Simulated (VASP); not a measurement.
# SbPt (P6_3/mmc) in VASP: single point with r2SCAN

Aim: the single point of SbPt with r2SCAN.

All numbers are computed with VASP 6.6.1; they aren't measurements. Logs are shortened: lines on timing, memory, paths and dates and some standing lists are left out, and cuts for length are marked.

## (1) The cell of the first run

It takes space group P6_3/mmc (No. 194, hexagonal). The conventional cell has a = 4.182 Å, b = 4.182 Å, c = 5.519 Å, α = 90.00°, β = 90.00°, γ = 120.00°. Within 3.7 Å of Sb (site symmetry -6m2) lie 6 Pt at 2.78 Å and 6 Sb at 3.67 Å. Within 3.6 Å of Pt (site symmetry -3m) lie 2 Pt at 2.76 Å and 6 Sb at 2.78 Å.

## (2) Single point, r2SCAN

Input file POSCAR:

```
SbPt
1.0
    4.1820371070      0.0000000000      0.0000000000
   -2.0910185535      3.6217503742      0.0000000000
    0.0000000000      0.0000000000      5.5193592873
Sb Pt
2 2
Direct
    0.3333333333      0.6666666667      0.2500000000
    0.6666666667      0.3333333333      0.7500000000
    0.0000000000      0.0000000000      0.0000000000
    0.0000000000      0.0000000000      0.5000000000
```

Input file INCAR.step1:

```
SYSTEM = SbPt
ALGO = Normal ; EDIFF = 1E-4
ENCUT = 520 ; GGA = PE
ISMEAR = 0 ; LASPH = .TRUE.
LCHARG = .FALSE. ; LREAL = .FALSE.
LWAVE = .TRUE. ; NBANDS = 23
NELM = 80 ; PREC = Accurate
SIGMA = 0.1
```

Input file INCAR.step2:

```
SYSTEM = SbPt
ALGO = Normal ; EDIFF = 1E-6
ENCUT = 520 ; ISIF = 2
ISMEAR = 0 ; ISTART = 1
LASPH = .TRUE. ; LCHARG = .FALSE.
LMIXTAU = .TRUE. ; LREAL = .FALSE.
LWAVE = .FALSE. ; METAGGA = R2SCAN
NBANDS = 23 ; NELM = 80
PREC = Accurate ; SIGMA = 0.1
```

Input file KPOINTS:

```
k-points
0
G
  12 12 8
  0 0 0
```

Potentials or basis: VASP PAW PBE potentials, release 64 (Sb, Pt).

Started as:

```
$ cat potpaw_PBE.64/Sb/POTCAR potpaw_PBE.64/Pt/POTCAR > POTCAR
$ cp INCAR.step1 INCAR
$ mpirun -np 1 vasp_std > vasp.out
$ cp INCAR.step2 INCAR
$ mpirun -np 1 vasp_std > vasp.out
```

OUTCAR:

```text
SYSTEM = SbPt
   EDIFF = 1E-6
   ENCUT = 520
   ISIF = 2
   ISMEAR = 0
   ISTART = 1
   LASPH = .TRUE.
   LREAL = .FALSE.
   METAGGA = R2SCAN
   NELM = 80
   PREC = Accurate

 ion  position               nearest neighbor table
   1  0.333  0.667  0.250-   3 2.78   4 2.78   3 2.78   4 2.78   3 2.78   4 2.78   2 3.67   2 3.67
                             2 3.67   2 3.67   2 3.67   2 3.67
   2  0.667  0.333  0.750-   3 2.78   4 2.78   3 2.78   4 2.78   3 2.78   4 2.78   1 3.67   1 3.67
                             1 3.67   1 3.67   1 3.67   1 3.67
   3  0.000  0.000  0.000-   4 2.76   4 2.76   1 2.78   2 2.78   1 2.78   2 2.78   2 2.78   1 2.78

   4  0.000  0.000  0.500-   3 2.76   3 2.76   1 2.78   2 2.78   1 2.78   2 2.78   2 2.78   1 2.78

  LATTYP: Found a hexagonal cell.
 ALAT       =     4.1820371070
 C/A-ratio  =     1.3197776935

  Lattice vectors:

 A1 = (   4.1820371070,   0.0000000000,   0.0000000000)
 A2 = (  -2.0910185535,   3.6217503742,   0.0000000000)
 A3 = (   0.0000000000,   0.0000000000,   5.5193592873)

Analysis of symmetry for initial positions (statically):
=====================================================================
 Subroutine PRICEL returns:
 Original cell was already a primitive cell.

 Routine SETGRP: Setting up the symmetry group for a
 hexagonal supercell.

 Subroutine GETGRP returns: Found 24 space group operations
 (whereof 12 operations were pure point group operations)
 out of a pool of 24 trial point group operations.

The static configuration has the point symmetry D_3d.
 The point group associated with its full space group is D_6h.

Analysis of symmetry for dynamics (positions and initial velocities):
=====================================================================
 Subroutine PRICEL returns:
 Original cell was already a primitive cell.

 Routine SETGRP: Setting up the symmetry group for a
 hexagonal supercell.

 Subroutine GETGRP returns: Found 24 space group operations
 (whereof 12 operations were pure point group operations)
 out of a pool of 24 trial point group operations.

The dynamic configuration has the point symmetry D_3d.
 The point group associated with its full space group is D_6h.

 Subroutine INISYM returns: Found 24 space group operations
 (whereof 12 operations are pure point group operations),
 and found     1 'primitive' translations

----------------------------------------------------------------------------------------

                                     Primitive cell

  volume of cell :      83.5978

  direct lattice vectors                    reciprocal lattice vectors
     4.182037107  0.000000000  0.000000000     0.239117917  0.138054793  0.000000000
    -2.091018554  3.621750374  0.000000000     0.000000000  0.276109587  0.000000000
     0.000000000  0.000000000  5.519359287     0.000000000  0.000000000  0.181180450

  length of vectors
     4.182037107  4.182037107  5.519359287     0.276109587  0.276109587  0.181180450

  position of ions in fractional coordinates (direct lattice)
     0.333333333  0.666666667  0.250000000
     0.666666667  0.333333333  0.750000000
     0.000000000  0.000000000  0.000000000
     0.000000000  0.000000000  0.500000000

  ion indices of the primitive-cell ions
   primitive index   ion index
                 1           1
                 2           2
                 3           3
                 4           4

----------------------------------------------------------------------------------------

 KPOINTS: k-points

Automatic generation of k-mesh.
 Grid dimensions read from file:
 generate k-points for:   12   12    8

 Generating k-lattice:

  Cartesian coordinates                     Fractional coordinates (reciprocal lattice)
     0.019926493  0.011504566  0.000000000     0.083333333 -0.000000000  0.000000000
     0.000000000  0.023009132  0.000000000     0.000000000  0.083333333  0.000000000
     0.000000000  0.000000000  0.022647556     0.000000000  0.000000000  0.125000000

  Length of vectors
     0.023009132  0.023009132  0.022647556

  Shift w.r.t. Gamma in fractional coordinates (k-lattice)
     0.000000000  0.000000000  0.000000000

 Subroutine IBZKPT returns following result:
 ===========================================

 Found     95 irreducible k-points:

 Following reciprocal coordinates:
            Coordinates               Weight
  0.000000  0.000000  0.000000      1.000000
  0.083333  0.000000  0.000000      6.000000
  0.166667 -0.000000  0.000000      6.000000
  0.250000  0.000000  0.000000      6.000000
  0.333333  0.000000  0.000000      6.000000
  0.416667  0.000000  0.000000      6.000000
[... 16 lines left out ...]
  0.250000  0.000000  0.125000     12.000000
  0.333333  0.000000  0.125000     12.000000
 [... further k-points ...]
   k-points           NKPTS =     95   k-points in BZ     NKDIM =     95   number of bands    NBANDS=     23
   number of dos      NEDOS =    301   number of ions     NIONS =      4
   total plane-waves  NPLWV =  43008
   dimension x,y,z NGX =    32 NGY =   32 NGZ =   42
   dimension x,y,z NGXF=    64 NGYF=   64 NGZF=   84
   ions per type =               2   2
   NGX,Y,Z   is equivalent  to a cutoff of  12.72, 12.72, 12.65 a.u.
   NGXF,Y,Z  is equivalent  to a cutoff of  25.44, 25.44, 25.30 a.u.
 SYSTEM =  SbPt
   PREC   = accura    normal or accurate (medium, high low for compatibility)
   ISTART =      1    job   : 0-new  1-cont  2-samecut
   ICHARG =      0    charge: 1-file 2-atom 10-const
   ISPIN  =      1    spin polarized calculation?
   LNONCOLLINEAR =      F non collinear calculations
   LSORBIT =      F    spin-orbit coupling
   LASPH  =      T    aspherical Exc in radial PAW
   ENCUT  =  520.0 eV  38.22 Ry    6.18 a.u.   7.78  7.78 10.26*2*pi/ulx,y,z
   NELM   =     80;   NELMIN=  2; NELMDL=  0     # of ELM steps
   EDIFF  = 0.1E-05   stopping-criterion for ELM
   LREAL  =      F    real-space projection
   EDIFFG = 0.1E-04   stopping-criterion for IOM
   NSW    =      0    number of steps for IOM
   IBRION =     -1    ionic relax: 0-MD 1-quasi-New 2-CG
   NFREE  =      0    steps in history (QN), initial steepest desc. (CG)
   ISIF   =      2    stress and relaxation
   ISYM   =      2    0-nonsym 1-usesym 2-fastsym
   POTIM  = 0.5000    time-step for ionic-motion
   TEBEG  =    0.0;   TEEND  =   0.0 temperature during run
   PSTRESS=    0.0 pullay stress
   NELECT =      30.0000    total number of electrons
   NUPDOWN=      -1.0000    fix difference up-down
   EMIN   =  10.00;   EMAX   =-10.00  energy-range for DOS
   EFERMI =   0.00;   METHOD = LEGACY
   ISMEAR =     0;   SIGMA  =   0.10  broadening in eV -4-tet -1-fermi 0-gaus
   EFERMI_NEDOS =   21; number of points for ismear=-14 and -15
   IALGO  =     38    algorithm
   IMIX   =      4    mixing-type and parameters
     AMIX     =   0.40;   BMIX     =  1.00
     AMIX_MAG =   1.60;   BMIX_MAG =  1.00
  volume/ion in A,a.u.               =      20.90       141.04
  Fermi-wavevector in a.u.,A,eV,Ry     =   1.163367  2.198446 18.414448  1.353424
  Thomas-Fermi vector in A             =   2.299918
   LORBIT       =      0    0 simple, 1 ext, 2 COOP (PROOUT), +10 PAW based schemes
   METAGGA = R2SCAN    functional components
   LHFCALC =     F    Hartree Fock is set to
   AEXX    =    0.0000 exact exchange contribution
   IVDW    =     0    specifies the selected vdW correction
   LEPSILON=     F    determine dielectric tensor
   LRPA    =     F    only Hartree local field effects (RPA)
 non-spin polarized calculation
 Gauss-broadening in eV      SIGMA  =   0.10
  energy-cutoff  :      520.00
  volume of cell :       83.60
 maximum number of plane-waves:      2283
 NGX is ok and might be reduce to    32

 number of electron      30.0000007 magnetization

 Free energy of the ion-electron system (eV)
  ---------------------------------------------------
  ext. energy  EPLUGINS =         0.00000000
  ---------------------------------------------------
  free energy    TOTEN  =      -156.17331807 eV

  energy without entropy =     -156.16494570  energy(sigma->0) =     -156.16913188

 E-fermi :   9.6062     XC(G=0): -12.0616

 val. band max:        9.6032876619   @ k =   0.3333   0.0000   0.3750
 cond. band min:       9.6064131470   @ k =   0.2500   0.0000   0.0000
 fundamental gap:      0.0031254851
 Fermi energy:         9.6061820430

 k-point     1 :       0.0000    0.0000    0.0000
  band No.  band energies     occupation
      1      -3.6026      2.00000
      2       0.4044      2.00000
      3       2.4579      2.00000
      4       3.4742      2.00000
      5       3.4742      2.00000
      6       3.6442      2.00000
[... 15 lines left out ...]
     22      15.1977      0.00000
     23      17.7701      0.00000

 k-point     2 :       0.0833    0.0000    0.0000
  band No.  band energies     occupation
      1      -3.5159      2.00000
      2       0.3075      2.00000
      3       2.5618      2.00000
      4       3.4974      2.00000
      5       3.6244      2.00000
      6       3.6362      2.00000
[... 15 lines left out ...]
     22      15.6005      0.00000
     23      16.7579      0.00000

 k-point     3 :       0.1667   -0.0000    0.0000
  band No.  band energies     occupation
      1      -3.2597      2.00000
      2       0.0735      2.00000
      3       2.8670      2.00000
      4       3.5433      2.00000
      5       3.5525      2.00000
      6       4.0521      2.00000
[... 15 lines left out ...]
     22      16.4947      0.00000
     23      16.5079      0.00000

 k-point     4 :       0.2500    0.0000    0.0000
  band No.  band energies     occupation
      1      -2.8481      2.00000
      2      -0.2048      2.00000
      3       3.3009      2.00000
      4       3.3468      2.00000
      5       3.6017      2.00000
      6       4.3315      2.00000
[... 15 lines left out ...]
     22      15.9385      0.00000
     23      16.7028      0.00000

 k-point     5 :       0.3333    0.0000    0.0000
  band No.  band energies     occupation
      1      -2.3124      2.00000
      2      -0.4776      2.00000
      3       2.7575      2.00000
      4       3.6145      2.00000
      5       3.9085      2.00000
      6       4.1208      2.00000
[... 15 lines left out ...]
     22      15.3247      0.00000
     23      17.5048      0.00000

 k-point     6 :       0.4167    0.0000    0.0000
  band No.  band energies     occupation
      1      -1.7216      2.00000
      2      -0.7570      2.00000
      3       2.1260      2.00000
      4       3.6015      2.00000
      5       4.0233      2.00000
      6       4.2834      2.00000
[... 15 lines left out ...]
     22      15.0020      0.00000
     23      18.8161      0.00000

 k-point     7 :       0.5000    0.0000    0.0000
  band No.  band energies     occupation
      1      -1.2899      2.00000
      2      -1.0345      2.00000
      3       1.8408      2.00000
      4       3.5927      2.00000
      5       3.9982      2.00000
      6       4.3635      2.00000
[... 353 lines left out ...]
     22      15.2488      0.00000
     23      17.5176      0.00000

 k-point    21 :       0.0833    0.0000    0.1250
  band No.  band energies     occupation
      1      -3.4324      2.00000
      2      -0.0748      2.00000
      3       2.9042      2.00000
      4       3.5652      2.00000
      5       3.7436      2.00000
      6       3.7942      2.00000
[... 15 lines left out ...]
     22      15.6399      0.00000
     23      16.2286      0.00000

 k-point    22 :       0.1667   -0.0000    0.1250
  band No.  band energies     occupation
      1      -3.1790      2.00000
      2      -0.1829      2.00000
      3       2.9603      2.00000
      4       3.6189      2.00000
      5       3.6637      2.00000
      6       4.3081      2.00000
[... 15 lines left out ...]
     22      16.4577      0.00000
     23      16.7757      0.00000

 k-point    23 :       0.2500    0.0000    0.1250
  band No.  band energies     occupation
      1      -2.7728      2.00000
      2      -0.3468      2.00000
      3       3.2262      2.00000
      4       3.4145      2.00000
      5       3.6665      2.00000
      6       4.3934      2.00000
[... 15 lines left out ...]
     22      16.2199      0.00000
     23      17.1943      0.00000

 k-point    24 :       0.3333    0.0000    0.1250
  band No.  band energies     occupation
      1      -2.2463      2.00000
      2      -0.5414      2.00000
      3       2.8225      2.00000
      4       3.6674      2.00000
      5       3.6782      2.00000
      6       4.1836      2.00000
[... 15 lines left out ...]
     22      16.3707      0.00000
     23      17.5435      0.00000

 [... further k-points ...]

------------------------ aborting loop because EDIFF is reached ----------------------------------------

  FORCE on cell =-STRESS in cart. coord.  units (eV):
  Direction    XX          YY          ZZ          XY          YZ          ZX
  --------------------------------------------------------------------------------------
  -------------------------------------------------------------------------------------
  Total       -0.0700714     -0.0700714     -0.0280650     -0.0000000      0.0000000      0.0000000
  in kB       -1.3429393     -1.3429393     -0.5378732     -0.0000000      0.0000000      0.0000000
  external PRESSURE =      -1.0745839 kB  Pullay stress =       0.0000000 kB

 VOLUME and BASIS-vectors are now :
 -----------------------------------------------------------------------------
  energy-cutoff  :      520.00
  volume of cell :       83.60
      direct lattice vectors                 reciprocal lattice vectors
     4.182037107  0.000000000  0.000000000     0.239117917  0.138054793  0.000000000
    -2.091018554  3.621750374  0.000000000     0.000000000  0.276109587  0.000000000
     0.000000000  0.000000000  5.519359287     0.000000000  0.000000000  0.181180450

 POSITION                                       TOTAL-FORCE (eV/Angst)
 -----------------------------------------------------------------------------------
     -0.00000      2.41450      1.37984         0.000000      0.000000      0.000000
      2.09102      1.20725      4.13952        -0.000000     -0.000000      0.000000
      0.00000      0.00000      0.00000        -0.000000      0.000000      0.000000
      0.00000      0.00000      2.75968        -0.000000      0.000000      0.000000
 -----------------------------------------------------------------------------------
    total drift:                               -0.000000      0.000000      0.000000

  FREE ENERGIE OF THE ION-ELECTRON SYSTEM (eV)
  ---------------------------------------------------
  free  energy   TOTEN  =      -156.1733180697 eV

  energy  without entropy=     -156.1649456958  energy(sigma->0) =     -156.16913188
```

Run time: 3.1 min. Hardware: 1 thread of Intel Xeon 6975P-C (Granite Rapids), shared host; peak memory 0.33 GiB.

What came out:

```
Free energy            : -156.1733 eV
Pressure               : -0.1 GPa
Band gap on the k mesh : zero (bands 15 and 16 overlap by 4.22 eV)
```

Stress tensor (GPa, compression positive):
```
-0.13  0.00  0.00
 0.00 -0.13  0.00
 0.00  0.00 -0.05
```

Caveat: the PAW data sets were made with another functional, which shifts forces and pressure a little; spin-orbit coupling is left out, which moves the levels of the heavy elements.
